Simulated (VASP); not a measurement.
# MgNCl (Pmmn) in VASP: single point with PBE0

Aim: the single point of MgNCl with PBE0.

All numbers are computed with VASP 6.6.1; they aren't measurements. Logs are shortened: lines on timing, memory, paths and dates and some standing lists are left out, and cuts for length are marked.

## 1. The cell of the first run

The structure is orthorhombic, space group Pmmn (No. 59). The conventional cell has a = 3.271 Å, b = 3.952 Å, c = 7.834 Å, α = 90.00°, β = 90.00°, γ = 90.00°. Within 3.4 Å of Cl (site symmetry mm2) lie 2 Mg at 2.43 Å and 5 N at 2.98 to 3.38 Å and 2 Cl at 3.27 Å. N (site symmetry mm2) has 4 Mg at 2.01 Å and 4 N at 2.68 Å within 2.7 Å. Mg (site symmetry mm2) has 4 N at 2.01 Å and 2 Cl at 2.43 Å within 2.7 Å.

## 2. Single point, PBE0

Input file POSCAR:

```
MgNCl
1.0
    3.9524070000      0.0000000000      0.0000000000
    0.0000000000      3.2707500000      0.0000000000
    0.0000000000      0.0000000000      7.8335360000
Cl N Mg
2 2 2
Direct
    0.0000000000      0.0000000000      0.3300000000
    0.5000000000      0.5000000000      0.6700000000
    0.0000000000      0.0000000000      0.9500000000
    0.5000000000      0.5000000000      0.0500000000
    0.0000000000      0.5000000000      0.1000000000
    0.5000000000      0.0000000000      0.9000000000
```

Input file INCAR.step1:

```
ALGO = Normal ; EDIFF = 1E-5
ENCUT = 520 ; GGA = PE
GGA_COMPAT = F ; ISIF = 2
ISMEAR = -1 ; LASPH = T
LREAL = F ; LWAVE = T
NBANDS = 23 ; NELM = 120
PREC = Accurate ; SIGMA = 0.0257
```

Input file INCAR.step2:

```
AEXX = 0.25 ; ALGO = Normal
EDIFF = 1E-6 ; ENCUT = 520
GGA = PE ; GGA_COMPAT = F
ISIF = 2 ; ISMEAR = -1
ISTART = 1 ; LASPH = T
LCHARG = T ; LELF = T
LHFCALC = T ; LREAL = F
LVHAR = T ; LWAVE = F
NBANDS = 23 ; NELM = 120
PREC = Accurate ; PRECFOCK = Normal
SIGMA = 0.0257
```

Input file KPOINTS:

```
k-points
0
Gamma
  3 3 1
```

Potentials or basis: VASP PAW PBE potentials, release 64 (Cl, N, Mg).

Run with:

```bash
$ cat potpaw_PBE.64/Cl/POTCAR potpaw_PBE.64/N/POTCAR potpaw_PBE.64/Mg/POTCAR > POTCAR
$ cp INCAR.step1 INCAR
$ mpirun -np 1 vasp_std > vasp.out
$ cp INCAR.step2 INCAR
$ mpirun -np 1 vasp_std > vasp.out
```

OUTCAR:

```text
AEXX = 0.25
   EDIFF = 1E-6
   ENCUT = 520
   GGA = PE
   ISIF = 2
   ISMEAR = -1
   ISTART = 1
   LASPH = T
   LHFCALC = T
   LREAL = F
   NELM = 120
   PREC = Accurate
   PRECFOCK = Normal

 ion  position               nearest neighbor table
   1  0.000  0.000  0.330-   5 2.43   5 2.43
   2  0.500  0.500  0.670-   6 2.43   6 2.43
   3  0.000  0.000  0.950-   5 2.01   5 2.01   6 2.01   6 2.01
   4  0.500  0.500  0.050-   6 2.01   6 2.01   5 2.01   5 2.01
   5  0.000  0.500  0.100-   3 2.01   3 2.01   4 2.01   4 2.01   1 2.43   1 2.43   6 3.01   6 3.01
                             6 3.01   6 3.01
   6  0.500  0.000  0.900-   4 2.01   4 2.01   3 2.01   3 2.01   2 2.43   2 2.43   5 3.01   5 3.01
                             5 3.01   5 3.01

  LATTYP: Found a simple orthorhombic cell.
 ALAT       =     3.2707500000
 B/A-ratio  =     1.2084099977
 C/A-ratio  =     2.3950274402

  Lattice vectors:

 A1 = (   0.0000000000,  -3.2707500000,   0.0000000000)
 A2 = (   3.9524070000,   0.0000000000,   0.0000000000)
 A3 = (   0.0000000000,   0.0000000000,   7.8335360000)

Analysis of symmetry for initial positions (statically):
=====================================================================
 Subroutine PRICEL returns:
 Original cell was already a primitive cell.

 Routine SETGRP: Setting up the symmetry group for a
 simple orthorhombic supercell.

 Subroutine GETGRP returns: Found  8 space group operations
 (whereof  4 operations were pure point group operations)
 out of a pool of  8 trial point group operations.

The static configuration has the point symmetry C_2v.
 The point group associated with its full space group is D_2h.

Analysis of symmetry for dynamics (positions and initial velocities):
=====================================================================
 Subroutine PRICEL returns:
 Original cell was already a primitive cell.

 Routine SETGRP: Setting up the symmetry group for a
 simple orthorhombic supercell.

 Subroutine GETGRP returns: Found  8 space group operations
 (whereof  4 operations were pure point group operations)
 out of a pool of  8 trial point group operations.

The dynamic configuration has the point symmetry C_2v.
 The point group associated with its full space group is D_2h.

 Subroutine INISYM returns: Found  8 space group operations
 (whereof  4 operations are pure point group operations),
 and found     1 'primitive' translations

----------------------------------------------------------------------------------------

                                     Primitive cell

  volume of cell :     101.2667

  direct lattice vectors                    reciprocal lattice vectors
     3.952407000  0.000000000  0.000000000     0.253010381  0.000000000  0.000000000
     0.000000000  3.270750000  0.000000000     0.000000000  0.305740274  0.000000000
     0.000000000  0.000000000  7.833536000     0.000000000  0.000000000  0.127656272

  length of vectors
     3.952407000  3.270750000  7.833536000     0.253010381  0.305740274  0.127656272

  position of ions in fractional coordinates (direct lattice)
     0.000000000  0.000000000  0.330000000
     0.500000000  0.500000000  0.670000000
     0.000000000  0.000000000  0.950000000
     0.500000000  0.500000000  0.050000000
     0.000000000  0.500000000  0.100000000
     0.500000000  0.000000000  0.900000000

  ion indices of the primitive-cell ions
   primitive index   ion index
                 1           1
                 2           2
                 3           3
                 4           4
                 5           5
                 6           6

----------------------------------------------------------------------------------------

 KPOINTS: k-points

Automatic generation of k-mesh.
 Grid dimensions read from file:
 generate k-points for:    3    3    1

 Generating k-lattice:

  Cartesian coordinates                     Fractional coordinates (reciprocal lattice)
     0.084336794  0.000000000  0.000000000     0.333333333  0.000000000  0.000000000
     0.000000000  0.101913425  0.000000000     0.000000000  0.333333333  0.000000000
     0.000000000  0.000000000  0.127656272     0.000000000  0.000000000  1.000000000

  Length of vectors
     0.084336794  0.101913425  0.127656272

  Shift w.r.t. Gamma in fractional coordinates (k-lattice)
     0.000000000  0.000000000  0.000000000

 Subroutine IBZKPT returns following result:
 ===========================================

 Found      4 irreducible k-points:

 Following reciprocal coordinates:
            Coordinates               Weight
  0.000000  0.000000  0.000000      1.000000
  0.333333  0.000000  0.000000      2.000000
  0.000000  0.333333  0.000000      2.000000
  0.333333  0.333333  0.000000      4.000000
   k-points           NKPTS =      4   k-points in BZ     NKDIM =      9   number of bands    NBANDS=     23
   number of dos      NEDOS =    301   number of ions     NIONS =      6
   total plane-waves  NPLWV =  43200
   dimension x,y,z NGX =    30 NGY =   24 NGZ =   60
   dimension x,y,z NGXF=    60 NGYF=   48 NGZF=  120
   ions per type =               2   2   2
   NGX,Y,Z   is equivalent  to a cutoff of  12.62, 12.20, 12.73 a.u.
   NGXF,Y,Z  is equivalent  to a cutoff of  25.24, 24.40, 25.47 a.u.
 SYSTEM =  unknown system
   PREC   = accura    normal or accurate (medium, high low for compatibility)
   ISTART =      1    job   : 0-new  1-cont  2-samecut
   ICHARG =      0    charge: 1-file 2-atom 10-const
   ISPIN  =      1    spin polarized calculation?
   LNONCOLLINEAR =      F non collinear calculations
   LSORBIT =      F    spin-orbit coupling
   LASPH  =      T    aspherical Exc in radial PAW
   ENCUT  =  520.0 eV  38.22 Ry    6.18 a.u.   7.35  6.08 14.57*2*pi/ulx,y,z
   NELM   =    120;   NELMIN=  2; NELMDL=  0     # of ELM steps
   EDIFF  = 0.1E-05   stopping-criterion for ELM
   LREAL  =      F    real-space projection
   EDIFFG = 0.1E-04   stopping-criterion for IOM
   NSW    =      0    number of steps for IOM
   IBRION =     -1    ionic relax: 0-MD 1-quasi-New 2-CG
   NFREE  =      0    steps in history (QN), initial steepest desc. (CG)
   ISIF   =      2    stress and relaxation
   ISYM   =      3    0-nonsym 1-usesym 2-fastsym
   POTIM  = 0.5000    time-step for ionic-motion
   TEBEG  =    0.0;   TEEND  =   0.0 temperature during run
   PSTRESS=    0.0 pullay stress
   NELECT =      28.0000    total number of electrons
   NUPDOWN=      -1.0000    fix difference up-down
   EMIN   =  10.00;   EMAX   =-10.00  energy-range for DOS
   EFERMI =   0.00;   METHOD = LEGACY
   ISMEAR =    -1;   SIGMA  =   0.03  broadening in eV -4-tet -1-fermi 0-gaus
   EFERMI_NEDOS =   21; number of points for ismear=-14 and -15
   IALGO  =     38    algorithm
   IMIX   =      1    mixing-type and parameters
     AMIX     =   0.40;   BMIX     =  1.00
     AMIX_MAG =   1.60;   BMIX_MAG =  1.00
  volume/ion in A,a.u.               =      16.88       113.90
  Fermi-wavevector in a.u.,A,eV,Ry     =   1.066527  2.015444 15.476355  1.137480
  Thomas-Fermi vector in A             =   2.202114
   LORBIT       =      0    0 simple, 1 ext, 2 COOP (PROOUT), +10 PAW based schemes
   GGA     = PE    functional components
   LHFCALC =     T    Hartree Fock is set to
   PRECFOCK=normal    Normal, Fast or Accurate (Low or Medium for compatibility)
   ENCUT4O =  -1.0   cutoff for four orbital integrals eV
   NKREDX  =     1    reduce k-point grid by
   NKREDY  =     1    reduce k-point grid by
   NKREDZ  =     1    reduce k-point grid by
   AEXX    =    0.2500 exact exchange contribution
   HFSCREEN=    0.0000 screening length (either q_TF or 0.3 A-1)
   HFSCREENC=   0.0000 screening length for correlation (either q_TF or 0.3 A-1)
   ENCUTFOCK=  -1.0 apply spherical cutoff to Coloumb kernel
   IVDW    =     0    specifies the selected vdW correction
   LEPSILON=     F    determine dielectric tensor
   LRPA    =     F    only Hartree local field effects (RPA)
 non-spin polarized calculation
  energy-cutoff  :      520.00
  volume of cell :      101.27
 maximum number of plane-waves:      2744
 NGX is ok and might be reduce to    30

 number of electron      28.0000002 magnetization

 Free energy of the ion-electron system (eV)
  ---------------------------------------------------
  ext. energy  EPLUGINS =         0.00000000
  ---------------------------------------------------
  free energy    TOTEN  =       -27.47683920 eV

  energy without entropy =      -27.46892032  energy(sigma->0) =      -27.47287976

 E-fermi :   0.0380     XC(G=0):  -7.0652

 val. band max:       -0.7792366455   @ k =   0.3333   0.0000   0.0000
 cond. band min:       0.0380381778   @ k =   0.3333   0.0000   0.0000
 fundamental gap:      0.8172748233
 Fermi energy:         0.0380370220

 k-point     1 :       0.0000    0.0000    0.0000
  band No.  band energies     occupation
      1     -16.9028      2.00000
      2     -15.3743      2.00000
      3     -15.3254      2.00000
      4     -13.8603      2.00000
      5      -4.8680      2.00000
      6      -4.1576      2.00000
[... 15 lines left out ...]
     22      12.7190      0.00000
     23      12.8435      0.00000

 k-point     2 :       0.3333    0.0000    0.0000
  band No.  band energies     occupation
      1     -16.2934      2.00000
      2     -15.3902      2.00000
      3     -15.1985      2.00000
      4     -14.6149      2.00000
      5      -4.7916      2.00000
      6      -3.8993      2.00000
[... 15 lines left out ...]
     22      12.6302      0.00000
     23      13.8106      0.00000

 k-point     3 :       0.0000    0.3333    0.0000
  band No.  band energies     occupation
      1     -16.0787      2.00000
      2     -15.0549      2.00000
      3     -14.9560      2.00000
      4     -14.4011      2.00000
      5      -4.3867      2.00000
      6      -3.8168      2.00000
[... 15 lines left out ...]
     22      12.8190      0.00000
     23      13.0625      0.00000

 k-point     4 :       0.3333    0.3333    0.0000
  band No.  band energies     occupation
      1     -15.6529      2.00000
      2     -15.0860      2.00000
      3     -14.8522      2.00000
      4     -14.5965      2.00000
      5      -5.2773      2.00000
      6      -4.4259      2.00000
[... 15 lines left out ...]
     22      12.1057      0.00000
     23      13.5547      0.00000

------------------------ aborting loop because EDIFF is reached ----------------------------------------

  FORCE on cell =-STRESS in cart. coord.  units (eV):
  Direction    XX          YY          ZZ          XY          YZ          ZX
  --------------------------------------------------------------------------------------
  -------------------------------------------------------------------------------------
  Total        4.1521364     10.4060429      2.4219688      0.0000000      0.0000000      0.0000000
  in kB       65.6924326    164.6377189     38.3188333      0.0000000      0.0000000      0.0000000
  external PRESSURE =      89.5496616 kB  Pullay stress =       0.0000000 kB

 VOLUME and BASIS-vectors are now :
 -----------------------------------------------------------------------------
  energy-cutoff  :      520.00
  volume of cell :      101.27
      direct lattice vectors                 reciprocal lattice vectors
     3.952407000  0.000000000  0.000000000     0.253010381  0.000000000  0.000000000
     0.000000000  3.270750000  0.000000000     0.000000000  0.305740274  0.000000000
     0.000000000  0.000000000  7.833536000     0.000000000  0.000000000  0.127656272

 POSITION                                       TOTAL-FORCE (eV/Angst)
 -----------------------------------------------------------------------------------
      0.00000      0.00000      2.58507         0.000000      0.000000     -0.366765
      1.97620      1.63538      5.24847         0.000000      0.000000      0.366765
      0.00000      0.00000      7.44186         0.000000      0.000000     -0.356748
      1.97620      1.63538      0.39168         0.000000      0.000000      0.356748
      0.00000      1.63538      0.78335         0.000000      0.000000      2.314500
      1.97620      0.00000      7.05018         0.000000      0.000000     -2.314500
 -----------------------------------------------------------------------------------
    total drift:                                0.000000      0.000000     -0.000000

  FREE ENERGIE OF THE ION-ELECTRON SYSTEM (eV)
  ---------------------------------------------------
  free  energy   TOTEN  =       -27.4768391996 eV

  energy  without entropy=      -27.4689203249  energy(sigma->0) =      -27.47287976
```

Wall time 3.3 min (1 thread of Intel Xeon Platinum 8259CL at 2.50GHz (Skylake/Cascade Lake), shared host); peak memory 0.22 GiB.

Results:

```yaml
Free_energy: -27.4768 eV
Pressure: 9.0 GPa
Largest_force: 2.314 eV/Å
Band_gap_on_the_k_mesh: zero (bands 14 and 15 overlap by 0.79 eV)
```

Forces on the atoms (eV/Å):
```
Cl   0.000  0.000 -0.367
Cl   0.000  0.000  0.367
N    0.000  0.000 -0.357
N    0.000  0.000  0.357
Mg   0.000  0.000  2.314
Mg   0.000  0.000 -2.314
```

Stress tensor (GPa, compression positive):
```
 6.57  0.00  0.00
 0.00 16.46  0.00
 0.00  0.00  3.83
```

Levels at points of the mesh, in eV from the Fermi level:
```tsv
k point	band 12	band 13	band 14	band 15	band 16	band 17
(0.00, 0.00, 0.00)	-1.02	-0.94	0.79	0.95	0.99	8.46
```

Caveat: the k points lie up to 0.80 Å⁻¹ apart, too coarse for converged energies and pressures of a metal; the PAW data sets were made with another functional, which shifts forces and pressure a little.

The gap in the log of VASP goes by the Fermi energy; the results here count the filled bands.